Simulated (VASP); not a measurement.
# NiO (Fm-3m) in VASP: single point with LDA+U

Aim: the single point of NiO with LDA+U.

Everything below comes from runs of VASP 6.6.1. Logs are shortened: lines on timing, memory, paths and dates and some standing lists are left out, and cuts for length are marked.

**1. The cell of the first run**

The structure is cubic, space group Fm-3m (No. 225). The conventional cell has a = 4.183 Å, b = 4.183 Å, c = 4.183 Å, α = 90.00°, β = 90.00°, γ = 90.00°. Ni (site symmetry m-3m) has 6 O at 2.09 Å within 2.8 Å. Within 2.8 Å of O (site symmetry m-3m) lie 6 Ni at 2.09 Å.

**2. Single point, LDA+U**

The input, INCAR:

```
SYSTEM = NiO
ALGO = Normal
EDIFF = 1E-6
ENCUT = 700
GGA = CA
GGA_COMPAT = .False.
ISIF = 2
ISMEAR = 0
LASPH = .True.
LCHARG = .False.
LDAU = .True.
LDAUJ = 0 0
LDAUL = 2 -1
LDAUPRINT = 1
LDAUTYPE = 2
LDAUU = 4.2 0
LMAXMIX = 4
LREAL = .False.
LWAVE = .False.
NBANDS = 19
NELM = 200
PREC = Accurate
SIGMA = 0.05
```

The input, KPOINTS:

```
k-points
0
Gamma
  12 12 12
  0 0 0
```

The input, POSCAR:

```
NiO
1.0
    0.0000000000      2.0913095126      2.0913095126
    2.0913095126      0.0000000000      2.0913095126
    2.0913095126      2.0913095126      0.0000000000
Ni O
1 1
Direct
    0.0000000000      0.0000000000      0.0000000000
    0.5000000000      0.5000000000      0.5000000000
```

Potentials or basis: VASP PAW LDA potentials, release 64 (Ni_sv_GW, O).

Run with:

```
cat potpaw_LDA.64/Ni_sv_GW/POTCAR potpaw_LDA.64/O/POTCAR > POTCAR
mpirun -np 1 vasp_std > vasp.out
```

OUTCAR:

```text
SYSTEM = NiO
   EDIFF = 1E-6
   ENCUT = 700
   GGA = CA
   ISIF = 2
   ISMEAR = 0
   LASPH = .True.
   LREAL = .False.
   NELM = 200
   PREC = Accurate

 ion  position               nearest neighbor table
   1  0.000  0.000  0.000-   2 2.09   2 2.09   2 2.09   2 2.09   2 2.09   2 2.09
   2  0.500  0.500  0.500-   1 2.09   1 2.09   1 2.09   1 2.09   1 2.09   1 2.09

  LATTYP: Found a face centered cubic cell.
 ALAT       =     4.1826190252

  Lattice vectors:

 A1 = (   0.0000000000,   2.0913095126,   2.0913095126)
 A2 = (   2.0913095126,   0.0000000000,   2.0913095126)
 A3 = (   2.0913095126,   2.0913095126,   0.0000000000)

Analysis of symmetry for initial positions (statically):
=====================================================================
 Subroutine PRICEL returns:
 Original cell was already a primitive cell.

 Routine SETGRP: Setting up the symmetry group for a
 face centered cubic supercell.

 Subroutine GETGRP returns: Found 48 space group operations
 (whereof 48 operations were pure point group operations)
 out of a pool of 48 trial point group operations.

The static configuration has the point symmetry O_h .

Analysis of symmetry for dynamics (positions and initial velocities):
=====================================================================
 Subroutine PRICEL returns:
 Original cell was already a primitive cell.

 Routine SETGRP: Setting up the symmetry group for a
 face centered cubic supercell.

 Subroutine GETGRP returns: Found 48 space group operations
 (whereof 48 operations were pure point group operations)
 out of a pool of 48 trial point group operations.

The dynamic configuration has the point symmetry O_h .

 Subroutine INISYM returns: Found 48 space group operations
 (whereof 48 operations are pure point group operations),
 and found     1 'primitive' translations

----------------------------------------------------------------------------------------

                                     Primitive cell

  volume of cell :      18.2930

  direct lattice vectors                    reciprocal lattice vectors
     0.000000000  2.091309513  2.091309513    -0.239084649  0.239084649  0.239084649
     2.091309513  0.000000000  2.091309513     0.239084649 -0.239084649  0.239084649
     2.091309513  2.091309513  0.000000000     0.239084649  0.239084649 -0.239084649

  length of vectors
     2.957558276  2.957558276  2.957558276     0.414106759  0.414106759  0.414106759

  position of ions in fractional coordinates (direct lattice)
     0.000000000  0.000000000  0.000000000
     0.500000000  0.500000000  0.500000000

  ion indices of the primitive-cell ions
   primitive index   ion index
                 1           1
                 2           2

----------------------------------------------------------------------------------------

 KPOINTS: k-points

Automatic generation of k-mesh.
 Grid dimensions read from file:
 generate k-points for:   12   12   12

 Generating k-lattice:

  Cartesian coordinates                     Fractional coordinates (reciprocal lattice)
    -0.019923721  0.019923721  0.019923721     0.083333333  0.000000000  0.000000000
     0.019923721 -0.019923721  0.019923721     0.000000000  0.083333333  0.000000000
     0.019923721  0.019923721 -0.019923721     0.000000000  0.000000000  0.083333333

  Length of vectors
     0.034508897  0.034508897  0.034508897

  Shift w.r.t. Gamma in fractional coordinates (k-lattice)
     0.000000000  0.000000000  0.000000000

 Subroutine IBZKPT returns following result:
 ===========================================

 Found     72 irreducible k-points:

 Following reciprocal coordinates:
            Coordinates               Weight
  0.000000  0.000000  0.000000      1.000000
  0.083333  0.000000  0.000000      8.000000
  0.166667  0.000000  0.000000      8.000000
  0.250000  0.000000  0.000000      8.000000
  0.333333  0.000000  0.000000      8.000000
  0.416667  0.000000  0.000000      8.000000
[... 16 lines left out ...]
  0.500000  0.166667  0.000000     24.000000
 -0.416667  0.166667  0.000000     24.000000
 [... further k-points ...]
   k-points           NKPTS =     72   k-points in BZ     NKDIM =     72   number of bands    NBANDS=     19
   number of dos      NEDOS =    301   number of ions     NIONS =      2
   total plane-waves  NPLWV =  21952
   dimension x,y,z NGX =    28 NGY =   28 NGZ =   28
   dimension x,y,z NGXF=    56 NGYF=   56 NGZF=   56
   ions per type =               1   1
   NGX,Y,Z   is equivalent  to a cutoff of  15.74, 15.74, 15.74 a.u.
   NGXF,Y,Z  is equivalent  to a cutoff of  31.48, 31.48, 31.48 a.u.
 SYSTEM =  NiO
   PREC   = accura    normal or accurate (medium, high low for compatibility)
   ISTART =      0    job   : 0-new  1-cont  2-samecut
   ICHARG =      2    charge: 1-file 2-atom 10-const
   ISPIN  =      1    spin polarized calculation?
   LNONCOLLINEAR =      F non collinear calculations
   LSORBIT =      F    spin-orbit coupling
   LASPH  =      T    aspherical Exc in radial PAW
   ENCUT  =  700.0 eV  51.45 Ry    7.17 a.u.   6.38  6.38  6.38*2*pi/ulx,y,z
   NELM   =    200;   NELMIN=  2; NELMDL= -5     # of ELM steps
   EDIFF  = 0.1E-05   stopping-criterion for ELM
   LREAL  =      F    real-space projection
   EDIFFG = 0.1E-04   stopping-criterion for IOM
   NSW    =      0    number of steps for IOM
   IBRION =     -1    ionic relax: 0-MD 1-quasi-New 2-CG
   NFREE  =      0    steps in history (QN), initial steepest desc. (CG)
   ISIF   =      2    stress and relaxation
   ISYM   =      2    0-nonsym 1-usesym 2-fastsym
   POTIM  = 0.5000    time-step for ionic-motion
   TEBEG  =    0.0;   TEEND  =   0.0 temperature during run
   PSTRESS=    0.0 pullay stress
   NELECT =      24.0000    total number of electrons
   NUPDOWN=      -1.0000    fix difference up-down
   EMIN   =  10.00;   EMAX   =-10.00  energy-range for DOS
   EFERMI =   0.00;   METHOD = LEGACY
   ISMEAR =     0;   SIGMA  =   0.05  broadening in eV -4-tet -1-fermi 0-gaus
   EFERMI_NEDOS =   21; number of points for ismear=-14 and -15
   IALGO  =     38    algorithm
   IMIX   =      4    mixing-type and parameters
     AMIX     =   0.40;   BMIX     =  1.00
     AMIX_MAG =   1.60;   BMIX_MAG =  1.00
  volume/ion in A,a.u.               =       9.15        61.72
  Fermi-wavevector in a.u.,A,eV,Ry     =   1.792188  3.386745 43.701074  3.211938
  Thomas-Fermi vector in A             =   2.854603
   LORBIT       =      0    0 simple, 1 ext, 2 COOP (PROOUT), +10 PAW based schemes
 LDA+U is selected, type is set to LDAUTYPE =  2
   angular momentum for each species LDAUL =     2   -1
   U (eV)           for each species LDAUU =   4.2  0.0
   J (eV)           for each species LDAUJ =   0.0  0.0
   GGA     = CA    functional components
   LHFCALC =     F    Hartree Fock is set to
   AEXX    =    0.0000 exact exchange contribution
   IVDW    =     0    specifies the selected vdW correction
   LEPSILON=     F    determine dielectric tensor
   LRPA    =     F    only Hartree local field effects (RPA)
 non-spin polarized calculation
 Gauss-broadening in eV      SIGMA  =   0.05
  energy-cutoff  :      700.00
  volume of cell :       18.29
 maximum number of plane-waves:       781
 NGX is ok and might be reduce to    28
   NGX = 13   NGY = 13   NGZ = 13

atom =   1  type =  1  l = 2

 onsite density matrix

spin component  1

  0.9179  0.0000 -0.0000  0.0000 -0.0000
  0.0000  0.9179 -0.0000  0.0000  0.0000
 -0.0000 -0.0000  0.6067  0.0000 -0.0000
  0.0000  0.0000  0.0000  0.9179 -0.0000
 -0.0000  0.0000 -0.0000 -0.0000  0.6067

spin component  2

  0.9179  0.0000 -0.0000  0.0000 -0.0000
  0.0000  0.9179 -0.0000  0.0000  0.0000
 -0.0000 -0.0000  0.6067  0.0000 -0.0000
  0.0000  0.0000  0.0000  0.9179 -0.0000
 -0.0000  0.0000 -0.0000 -0.0000  0.6067

 occupancies and eigenvectors

  o =  0.6067  v =  0.0000  0.0000  0.0149  0.0000  0.9999  0.0000  0.0000  0.0000  0.0000  0.0000      0.0000  0.0000  0.0000  0.0000  0.0000  0.0000  0.0000  0.0000  0.0000  0.0000
  o =  0.6067  v =  0.0000  0.0000  0.0000  0.0000  0.0000  0.0000  0.0000  0.0149  0.0000  0.9999      0.0000  0.0000  0.0000  0.0000  0.0000  0.0000  0.0000  0.0000  0.0000  0.0000
  o =  0.6067  v =  0.0000  0.0000  0.9999  0.0000 -0.0149  0.0000  0.0000  0.0000  0.0000  0.0000      0.0000  0.0000  0.0000  0.0000  0.0000  0.0000  0.0000  0.0000  0.0000  0.0000
  o =  0.6067  v =  0.0000  0.0000  0.0000  0.0000  0.0000  0.0000  0.0000  0.9999  0.0000 -0.0149      0.0000  0.0000  0.0000  0.0000  0.0000  0.0000  0.0000  0.0000  0.0000  0.0000
  o =  0.9179  v =  0.0000  0.3922  0.0000 -0.9199  0.0000  0.0000  0.0000  0.0000  0.0000  0.0000      0.0000  0.0000  0.0000  0.0000  0.0000  0.0000  0.0000  0.0000  0.0000  0.0000
  o =  0.9179  v =  0.0000  0.0000  0.0000  0.0000  0.0000  0.0000  0.3922  0.0000 -0.9199  0.0000      0.0000  0.0000  0.0000  0.0000  0.0000  0.0000  0.0000  0.0000  0.0000  0.0000
  o =  0.9179  v =  1.0000  0.0000  0.0000  0.0000  0.0000  0.0000  0.0000  0.0000  0.0000  0.0000      0.0000  0.0000  0.0000  0.0000  0.0000  0.0000  0.0000  0.0000  0.0000  0.0000
  o =  0.9179  v =  0.0000  0.0000  0.0000  0.0000  0.0000  1.0000  0.0000  0.0000  0.0000  0.0000      0.0000  0.0000  0.0000  0.0000  0.0000  0.0000  0.0000  0.0000  0.0000  0.0000
  o =  0.9179  v =  0.0000  0.0000  0.0000  0.0000  0.0000  0.0000  0.9199 -0.0000  0.3922 -0.0000      0.0000  0.0000  0.0000  0.0000  0.0000  0.0000  0.0000  0.0000  0.0000  0.0000
  o =  0.9179  v =  0.0000  0.9199 -0.0000  0.3922 -0.0000  0.0000  0.0000  0.0000  0.0000  0.0000      0.0000  0.0000  0.0000  0.0000  0.0000  0.0000  0.0000  0.0000  0.0000  0.0000

 number of electron      24.0000000 magnetization

 Free energy of the ion-electron system (eV)
  ---------------------------------------------------
  ext. energy  EPLUGINS =         0.00000000
  ---------------------------------------------------
  free energy    TOTEN  =       -11.12059680 eV

  energy without entropy =      -11.11939221  energy(sigma->0) =      -11.11999450

 E-fermi :   6.4367     XC(G=0): -13.5364

 val. band max:        6.4013879968   @ k =   0.4167   0.3333   0.0833
 cond. band min:       6.4761180158   @ k =  -0.2500   0.5000   0.2500
 fundamental gap:      0.0747300190
 Fermi energy:         6.4366902226

 k-point     1 :       0.0000    0.0000    0.0000
  band No.  band energies     occupation
      1     -94.9496      2.00000
      2     -55.9748      2.00000
      3     -55.9748      2.00000
      4     -55.9748      2.00000
      5     -13.6793      2.00000
      6       3.3506      2.00000
[... 505 lines left out ...]
      6      -1.3788      2.00000
[... 11 lines left out ...]
     18      28.6131      0.00000
     19      30.4601      0.00000

 [... further k-points ...]

------------------------ aborting loop because EDIFF is reached ----------------------------------------

  FORCE on cell =-STRESS in cart. coord.  units (eV):
  Direction    XX          YY          ZZ          XY          YZ          ZX
  --------------------------------------------------------------------------------------
  -------------------------------------------------------------------------------------
  Total       -2.4840859     -2.4840859     -2.4840859     -0.0000000     -0.0000000      0.0000000
  in kB     -217.5666127   -217.5666127   -217.5666127     -0.0000000     -0.0000000      0.0000000
  external PRESSURE =    -217.5666127 kB  Pullay stress =       0.0000000 kB

 VOLUME and BASIS-vectors are now :
 -----------------------------------------------------------------------------
  energy-cutoff  :      700.00
  volume of cell :       18.29
      direct lattice vectors                 reciprocal lattice vectors
     0.000000000  2.091309513  2.091309513    -0.239084649  0.239084649  0.239084649
     2.091309513  0.000000000  2.091309513     0.239084649 -0.239084649  0.239084649
     2.091309513  2.091309513  0.000000000     0.239084649  0.239084649 -0.239084649

 POSITION                                       TOTAL-FORCE (eV/Angst)
 -----------------------------------------------------------------------------------
      0.00000      0.00000      0.00000         0.000000      0.000000      0.000000
      2.09131      2.09131      2.09131        -0.000000     -0.000000     -0.000000
 -----------------------------------------------------------------------------------
    total drift:                               -0.000000      0.000000      0.000000

  FREE ENERGIE OF THE ION-ELECTRON SYSTEM (eV)
  ---------------------------------------------------
  free  energy   TOTEN  =       -11.1205967969 eV

  energy  without entropy=      -11.1193922054  energy(sigma->0) =      -11.11999450
```

Wall time 27 s (1 thread of Intel Xeon 6975P-C (Granite Rapids), shared host); peak memory 0.18 GiB.

Results:

```yaml
Free_energy: -11.1206 eV
Pressure: -21.8 GPa
Band_gap_on_the_k_mesh: zero (bands 12 and 13 overlap by 2.87 eV)
```

Eigenvalues of the final occupation matrices:
```tsv
site	spin	trace	eigenvalues
site 1 d	1	3.97	0.61 0.61 0.92 0.92 0.92
site 1 d	2	3.97	0.61 0.61 0.92 0.92 0.92
```

Caveat: the cell stands under tension; the run has no spin polarisation; U without spin polarisation on a metal has little footing.

The gap in the log of VASP goes by the Fermi energy; the results here count the filled bands.